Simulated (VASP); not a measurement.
# Nd2Y2Cl in VASP: notebook, part 2 of 2

VASP 6.6.1.

## (3) Single point, PBE (27.40 Å³/atom)

This run uses another cell than the first one, of 27.40 Å³/atom.

The input, INCAR:

```
  PREC = Accurate
  ENCUT = 500
  EDIFF = 1E-6
  ISMEAR = 0
  SIGMA = 0.1
  LREAL = F
  LASPH = T
  NELM = 200
  ALGO = Normal
  ISIF = 2
  LWAVE = F
  LCHARG = F
  GGA = PE
  NBANDS = 34
  GGA_COMPAT = F
  LMAXMIX = 6
```

The input, KPOINTS:

```
regular mesh
0
Gamma
  12 12 4
```

The input, POSCAR:

```
Nd2Y2Cl
1.0
    3.5365675331      0.0000000000      0.0000000000
   -1.7682837665      3.0627573259      0.0000000000
    0.0000000000      0.0000000000     12.6459390560
Nd Y Cl
2 2 1
Direct
    0.3333333333      0.6666666667      0.8266806731
    0.6666666667      0.3333333333      0.1733193269
    0.3333333333      0.6666666667      0.3923974143
    0.6666666667      0.3333333333      0.6076025857
    0.0000000000      0.0000000000      0.0000000000
```

Potentials or basis: VASP PAW PBE potentials, release 64 (Nd_3, Y_sv, Cl), 4f in core.

Command:

```sh
$ cat potpaw_PBE.64/Nd_3/POTCAR potpaw_PBE.64/Y_sv/POTCAR potpaw_PBE.64/Cl/POTCAR > POTCAR
$ mpirun -np 1 vasp_std > vasp.out
```

Run time: 2.8 min. Hardware: 1 thread of Intel Xeon 6975P-C (Granite Rapids), shared host; peak memory 0.46 GiB.

The run converged. Its results:

* Free energy: -26.5042 eV
* Pressure: 6.2 GPa
* Largest force: 0.023 eV/Å
* Band gap on the k mesh: zero (an odd number of electrons rules out a gap without spin polarisation)

Forces in eV/Å, atoms in the order of the input:
```
Nd   0.000  0.000  0.009
Nd   0.000  0.000 -0.009
Y    0.000  0.000  0.023
Y    0.000  0.000 -0.023
Cl   0.000  0.000  0.000
```

Levels at points of the mesh, in eV from the Fermi level:
```csv
k point,band 22,band 23,band 24,band 25,band 26,band 27,band 28,band 29
"(0.00, 0.00, 0.00)",-2.66,-2.28,-1.56,0.62,1.08,1.18,1.18,1.64
"(0.50, 0.00, 0.00)",-1.80,-1.58,-1.07,-0.75,-0.21,-0.03,0.84,1.46
"(0.00, 0.00, 0.50)",-2.99,-2.13,-1.50,0.70,1.00,1.26,1.26,1.54
"(0.50, 0.00, 0.50)",-1.68,-1.56,-1.40,-0.40,-0.20,-0.01,0.71,1.39
```

Caveat: the cell stands under pressure; spin-orbit coupling is left out, which moves the levels of the heavy elements; the 4f electrons are frozen in the core, so they carry no moment and show no levels; the run has no spin polarisation.

## (4) Single point, PBE

The input, INCAR:

```
PREC = Accurate ; ENCUT = 500
EDIFF = 1E-6 ; ISMEAR = 0
SIGMA = 0.2 ; LREAL = F
LASPH = T ; NELM = 200
ALGO = Normal ; ISIF = 2
LWAVE = F ; LCHARG = T
GGA = PE ; LELF = T
LVHAR = T ; NBANDS = 62
GGA_COMPAT = F ; LMAXMIX = 6
```

The input, KPOINTS:

```
Automatic mesh
0
Gamma
  6 4 2
```

The input, POSCAR:

```
Nd2Y2Cl
1.0
    3.7101762958      0.0000000000      0.0000000000
    0.0000000000      6.4262138494      0.0000000000
    0.0000000000      0.0000000000     13.0569947904
Nd Y Cl
4 4 2
Direct
    1.0000000000      0.3333333333      0.8272577247
    0.5000000000      0.8333333333      0.8272577247
    0.5000000000      0.1666666667      0.1727422753
    1.0000000000      0.6666666667      0.1727422753
    1.0000000000      0.3333333333      0.3906480186
    0.5000000000      0.8333333333      0.3906480186
    0.5000000000      0.1666666667      0.6093519814
    1.0000000000      0.6666666667      0.6093519814
    0.5000000000      0.5000000000      0.0000000000
    0.0000000000      0.0000000000      0.0000000000
```

Command:

```sh
$ cat potpaw_PBE.64/Nd_3/POTCAR potpaw_PBE.64/Y_sv/POTCAR potpaw_PBE.64/Cl/POTCAR > POTCAR
$ mpirun -np 1 vasp_std > vasp.out
```

Wall time 14 min (1 thread of AMD EPYC (Zen 3), shared host); peak memory 0.57 GiB.

It converged, with:

```
Free energy            : -53.8181 eV
Pressure               : 0.1 GPa
Largest force          : 0.022 eV/Å
Band gap on the k mesh : zero (bands 51 and 52 overlap by 0.50 eV)
```

Forces in eV/Å, atoms in the order of the input:
```
Nd   0.000 -0.005  0.008
Nd   0.000 -0.005  0.008
Nd   0.000  0.005 -0.008
Nd   0.000  0.005 -0.008
Y    0.000 -0.004  0.021
Y    0.000 -0.004  0.021
Y    0.000  0.004 -0.021
Y    0.000  0.004 -0.021
Cl   0.000  0.000  0.000
Cl   0.000  0.000  0.000
```

Stress tensor (GPa, compression positive):
```
 0.11  0.00  0.00
 0.00  0.18 -0.03
 0.00 -0.03 -0.05
```

Levels at points of the mesh, in eV from the Fermi level:
```tsv
k point	band 48	band 49	band 50	band 51	band 52	band 53	band 54	band 55
(0.00, 0.00, 0.00)	-0.95	-0.58	-0.13	-0.04	0.45	0.69	1.13	1.13
(0.50, 0.00, 0.00)	-0.37	-0.29	-0.29	-0.15	-0.15	0.13	0.13	0.84
(0.00, 0.50, 0.00)	-0.79	-0.06	-0.06	0.17	0.17	0.33	0.33	0.94
(0.50, 0.50, 0.00)	-0.95	-0.58	-0.58	-0.13	-0.13	-0.04	-0.04	0.69
(0.00, 0.00, 0.50)	-1.16	-0.31	-0.23	-0.01	0.69	0.75	0.76	1.18
(0.50, 0.00, 0.50)	-0.40	-0.27	-0.27	-0.09	-0.09	0.07	0.07	0.62
(0.00, 0.50, 0.50)	-0.86	-0.18	-0.18	0.26	0.26	0.35	0.35	0.81
(0.50, 0.50, 0.50)	-1.16	-0.31	-0.31	-0.24	-0.24	-0.01	-0.01	0.69
```

Caveat: spin-orbit coupling is left out, which moves the levels of the heavy elements; the 4f electrons are frozen in the core, so they carry no moment and show no levels; the run has no spin polarisation. With open d or f shells a metallic result of PBE can be an artefact of self-interaction; +U or a hybrid may open a gap.

## (5) Single point, PBE

The input, INCAR:

```
SYSTEM = Nd2Y2Cl
ALGO = Normal
EDIFF = 1E-6
ENCUT = 500
GGA = PE
GGA_COMPAT = .FALSE.
ISIF = 2
ISMEAR = 0
LASPH = .TRUE.
LCHARG = .TRUE.
LELF = .TRUE.
LMAXMIX = 6
LREAL = .FALSE.
LVHAR = .TRUE.
LWAVE = .FALSE.
NBANDS = 62
NELM = 200
PREC = Accurate
SIGMA = 0.2
```

The input, KPOINTS:

```
k-points
0
G
  6 4 2
  0 0 0
```

The input, POSCAR:

```
Nd2Y2Cl
1.0
    3.7151509907     -0.0015141572      0.0109143752
   -0.0025919997      6.4409962853     -0.0073384345
    0.0386893689     -0.0149777694     13.0335508484
Nd Y Cl
4 4 2
Direct
    0.9963462171      0.3347363154      0.8271737851
    0.4971924057      0.8345380419      0.8269744899
    0.5047916398      0.1664118645      0.1729442804
    1.0040970663      0.6667383685      0.1725908007
    1.0015820098      0.3341680708      0.3906081130
    0.5009268924      0.8339678477      0.3907918449
    0.5003823100      0.1678227433      0.6093025577
    1.0013711447      0.6674629318      0.6092191662
    0.4980740756      0.4970866764      0.0004302222
   -0.0047637614     -0.0029328602     -0.0000352599
```

Command:

```sh
$ cat potpaw_PBE.64/Nd_3/POTCAR potpaw_PBE.64/Y_sv/POTCAR potpaw_PBE.64/Cl/POTCAR > POTCAR
$ mpirun -np 1 vasp_std > vasp.out
```

It took 18 min on 1 thread of AMD EPYC (Zen 3), shared host; peak memory 0.6 GiB.

The run converged. Its results:

| Property | Result |
| --- | --- |
| Free energy | -53.8170 eV |
| Pressure | 0.0 GPa |
| Largest force | 0.032 eV/Å |
| Band gap on the k mesh | zero (bands 51 and 52 overlap by 0.49 eV) |

Forces on the atoms (eV/Å):
```
Nd   0.013 -0.019  0.016
Nd   0.005 -0.017  0.021
Nd  -0.024  0.002 -0.017
Nd  -0.018 -0.004  0.004
Y    0.001 -0.005  0.024
Y    0.010 -0.002  0.015
Y   -0.002 -0.001 -0.024
Y   -0.013  0.005 -0.020
Cl   0.005  0.020 -0.015
Cl   0.023  0.022 -0.003
```

Stress tensor (GPa, compression positive):
```
 0.04  0.00 -0.09
 0.00  0.03  0.02
-0.09  0.02  0.01
```

Levels at points of the mesh, in eV from the Fermi level:
| k point | band 48 | band 49 | band 50 | band 51 | band 52 | band 53 | band 54 | band 55 |
| --- | --- | --- | --- | --- | --- | --- | --- | --- |
| (0.00, 0.00, 0.00) | -0.94 | -0.58 | -0.13 | -0.04 | 0.46 | 0.68 | 1.12 | 1.13 |
| (0.50, 0.00, 0.00) | -0.37 | -0.30 | -0.30 | -0.15 | -0.15 | 0.13 | 0.13 | 0.83 |
| (0.00, 0.50, 0.00) | -0.78 | -0.06 | -0.06 | 0.17 | 0.17 | 0.32 | 0.32 | 0.94 |
| (0.50, 0.50, 0.00) | -0.94 | -0.58 | -0.57 | -0.14 | -0.12 | -0.04 | -0.03 | 0.68 |
| (0.00, 0.00, 0.50) | -1.15 | -0.31 | -0.24 | 0.00 | 0.69 | 0.75 | 0.78 | 1.19 |
| (0.50, 0.00, 0.50) | -0.40 | -0.28 | -0.28 | -0.09 | -0.09 | 0.07 | 0.07 | 0.63 |
| (0.00, 0.50, 0.50) | -0.85 | -0.18 | -0.18 | 0.26 | 0.26 | 0.34 | 0.35 | 0.81 |
| (0.50, 0.50, 0.50) | -1.15 | -0.31 | -0.30 | -0.24 | -0.23 | -0.01 | 0.01 | 0.69 |

Caveat: spin-orbit coupling is left out, which moves the levels of the heavy elements; the 4f electrons are frozen in the core, so they carry no moment and show no levels; the run has no spin polarisation. With open d or f shells a metallic result of PBE can be an artefact of self-interaction; +U or a hybrid may open a gap.

## (6) The runs side by side

| task | cell | k mesh | smearing | gap on the mesh (eV) | pressure (GPa) | largest force (eV/Å) |
| --- | --- | --- | --- | --- | --- | --- |
| relaxation of cell and atoms | relaxed from a = 3.903, b = 3.903, c = 11.370 Å, angles 90.0, 90.0, 120.0°, 5 atoms, atomic positions A | 6 × 6 × 2 | gaussian 0.1 eV | none | -0.1 | 0.02 |
| single point | a = 3.537, b = 3.537, c = 12.646 Å, angles 90.0, 90.0, 120.0°, 5 atoms, atomic positions B | 12 × 12 × 4 | gaussian 0.1 eV | none | 6.2 | 0.02 |
| single point | a = 3.710, b = 6.426, c = 13.057 Å, 10 atoms, atomic positions C | 6 × 4 × 2 | gaussian 0.2 eV | none | 0.1 | 0.02 |
| single point | a = 3.715, b = 6.441, c = 13.034 Å, angles 90.1, 89.7, 90.0°, 10 atoms, atomic positions D | 6 × 4 × 2 | gaussian 0.2 eV | none | 0.0 | 0.03 |

Alike in all rows: level PBE; potentials or basis VASP PAW PBE potentials, release 64 (Nd_3, Y_sv, Cl), 4f in core; no spin polarisation; cutoff (eV) 500.

Caveats: spin-orbit coupling is left out, which moves the levels of the heavy elements; the 4f electrons are frozen in the core, so they carry no moment and show no levels; the run has no spin polarisation; the cell stands under pressure (at least some runs).

Total energies depend on the potentials used, so only differences within one code and one set of settings carry meaning.
